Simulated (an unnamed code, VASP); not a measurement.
# I: VASP beside the unnamed code

```
I
1.0
    -1.61746    1.61746    4.26481
     1.61746   -1.61746    4.26481
     1.61746    1.61746   -4.26481
I
1
Cartesian
  0.0000 0.0000 0.0000
```

Alike in both runs: task electric field gradients; functional r2SCAN; k mesh 18 × 18 × 18; occupations fermi-dirac, width 0.08 eV; no spin polarisation.

|  | VASP | unnamed code |
| --- | --- | --- |
| version | VASP 6.6.1 | unnamed code |
| potentials or method | VASP PAW PBE potentials, release 64 (I), cutoff 520 eV | all-electron PAW with datasets made for the crystal, scalar-relativistic |

The unnamed code gave:

| Property | Result |
| --- | --- |
| pressure (GPa) | -0.3 |
| traceless stress, the component that is largest in VASP (GPa) | -0.26 |
| size of Vzz on the site where it differs most (V/Å²) | 816.1 |

Problem. What did VASP give for the same quantities?

Solution. Pressure (GPa): -0.3; traceless stress, the component that is largest in VASP (GPa): -0.23; size of Vzz on the site where it differs most (V/Å²): 782.7.

VASP's potentials were made for PBE, not for r2SCAN. The unnamed code ran all-electron here, and VASP with PAW potentials.

Spin-orbit coupling is off throughout.

Time and hardware:

- unnamed code: 57 s of wall time on 1 thread of an Arm Neoverse V2, started by `dft run input.yaml --threads 1 --pin off --max-ram 2048MiB --backend cpu --events-out ev --progress --plain --runs-dir out`.

Each time is that of a single run on a host shared with other jobs, which can slow it. A time includes anything else that the run computed. The unnamed code was a development build.
